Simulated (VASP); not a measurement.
The system is CeC.

```
Ce C
1.0
     0.00000    2.65670    2.65670
     2.65670    0.00000    2.65670
     2.65670    2.65670    0.00000
Ce C
1 1
Direct
  0.00000 0.00000 0.00000
  0.50000 0.50000 0.50000
```

* Program: VASP 6.6.1
* Task: relaxation of cell and atoms
* Functional: PBE
* Potentials or basis: VASP PAW PBE potentials, release 64 (Ce, C)
* Cutoff: 600 eV
* k mesh: 6 × 6 × 6
* Occupations: methfessel-paxton, width 0.15 eV
* Spin: no spin polarisation

At the start: pressure -6.5 GPa; volume 18.75 Å³/atom.

**Question.** Where does the relaxation end?

**Answer.** Over 3 steps the energy falls by 25.0 meV/atom and the volume is 17.60 Å³/atom (-6.2 %); space group Fm-3m (No. 225, to 0.1 Å) before and after.

The path:
```
step  energy change (eV)  largest force (eV/Å)  pressure (GPa)  volume (Å³)
   1              0.0000                0.0000           -6.52        37.50
   2             -0.0195                0.0000            5.87        33.51
   3             -0.0499                0.0000           -0.02        35.19
```

Final structure:
```
Ce C
1.0
     0.00000    2.60105    2.60105
     2.60105    0.00000    2.60105
     2.60105    2.60105    0.00000
Ce C
1 1
Direct
  0.00000 0.00000 0.00000
  0.50000 0.50000 0.50000
```

Caveat: semilocal functionals describe open f shells poorly, which spoils levels, moments and volumes.

The PBE cell relaxation behind this (2 atoms in its input) needed 2.1 min of wall time on one MPI rank of Intel Xeon 8481C. Launch command: `mpirun -np 1 vasp_std > vasp.out`. The host was shared with other jobs.
